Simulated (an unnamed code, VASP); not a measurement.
**Two plane-wave programs on GaSi62**

```xyz
63
Lattice="10.8600 0.0000 0.0000 0.0000 10.8600 0.0000 0.0000 0.0000 10.8600" Properties=species:S:1:pos:R:3 pbc="T T T"
Ga    5.5144   -0.0810    0.0790
Si    6.8063    1.4312    1.3667
Si    8.1763    2.7321    0.0022
Si    9.5268    4.0860    1.3550
Si    8.1388    0.0062    2.6989
Si    9.5115    1.3610    4.0706
Si    0.0009    0.0002   -0.0053
Si    1.3758    1.3316    1.3515
Si    2.7320    2.7021    0.0105
Si    4.1030    4.0590    1.3508
Si    5.4340    5.4337   -0.0057
Si    6.7888    6.7924    1.3479
Si    8.1371    8.1580   -0.0114
Si    9.5022    9.5065    1.3487
Si    2.7023   -0.0074    2.7378
Si    4.0810    1.3543    4.0732
Si    5.4423    2.7330    2.7369
Si    6.7961    4.0861    4.0878
Si    8.1470    5.4369    2.7072
Si    9.5070    6.7883    4.0666
Si    5.4338    0.0007    5.4214
Si    6.7917    1.3316    6.7955
Si    8.1479    2.7289    5.4374
Si    9.5247    4.0635    6.7919
Si    8.1765   -0.0077    8.1232
Si    9.5127    1.3534    9.5014
Si    0.0051    5.4291   -0.0093
Si    1.3492    6.7666    1.3555
Si    2.7018    8.1175    0.0025
Si    4.0028    9.4878    1.3671
Si    0.0173    2.7301    2.7071
Si    1.3722    4.0637    4.0848
Si    2.7062    5.4179    2.7078
Si    4.0758    6.7846    4.0707
Si    5.4299    8.1567    2.6984
Si    6.7886    9.5073    4.0627
Si    0.0061    0.0035    5.4265
Si    1.3903    1.3460    6.8105
Si    2.7298    2.7043    5.4391
Si    4.0876    4.0457    6.8095
Si    5.4309    5.4281    5.4266
Si    6.7959    6.7672    6.7690
Si    8.1468    8.1477    5.4181
Si    9.5268    9.4997    6.7691
Si    2.7341   -0.0134    8.1548
Si    5.4516    2.7040    8.1508
Si    6.7916    4.0597    9.5228
Si    8.1480    5.4182    8.1262
Si    9.5105    6.7860    9.4944
Si   -0.0013    8.1480    2.7067
Si    1.3495    9.4992    4.0880
Si    0.0023    5.4322    5.4228
Si    1.3723    6.7696    6.7918
Si    2.7061    8.1473    5.4378
Si    4.1030    9.5047    6.7968
Si    0.0187    2.7043    8.1507
Si    1.3896    4.0456    9.5088
Si    2.7308    5.4165    8.1515
Si    4.0818    6.7827    9.5013
Si    5.4430    8.1186    8.1223
Si    6.8039    9.4911    9.4246
Si    0.0176    8.1479    8.1249
Si    1.3763    9.5042    9.5229
```

Alike in both runs: functional LDA; k mesh 1 × 1 × 1; occupations gaussian, width 0.05 eV; collinear spin.

The unnamed code relaxed the structure, and its values are those at the end. VASP's run is a single point on that final structure, the one shown.

|  | VASP | unnamed code |
| --- | --- | --- |
| version | VASP 6.6.1 | unnamed code |
| potentials or method | VASP PAW LDA potentials, release 64 (Ga_d, Si), cutoff 520 eV | scalar-relativistic, plane waves, PAW |
| valence electrons in the cell | 261 | 261 |

|  | VASP | unnamed code | unnamed code less VASP |
| --- | --- | --- | --- |
| rms of the force components (eV/Å) | 0.004 | 0.004 | -0.0007 |
| net moment per atom (μB) | 0.00 | 0.00 | 0.000 |

LDA's correlation is that of Perdew and Zunger in VASP and of Perdew and Wang (1992) in the unnamed code. The unnamed code's warnings: seeded moment not kept.

Time and hardware:

|  | unnamed code | VASP |
| --- | --- | --- |
| wall time | 50 s | not given |
| run on | 4 threads | 1 core |
| processor | Arm Neoverse V2 | AMD EPYC 7R13 (Zen 3) |
| launch command | `dft run input.yaml --threads 4 --pin off --max-ram 10240MiB --backend cpu --events-out ev --progress --plain --runs-dir out` | `mpirun -np 1 vasp_gam > vasp.out` |

Each run was timed once on a shared host, so it is rough. The unnamed code's time covers its whole relaxation, of 7 steps. The unnamed code was a development build.
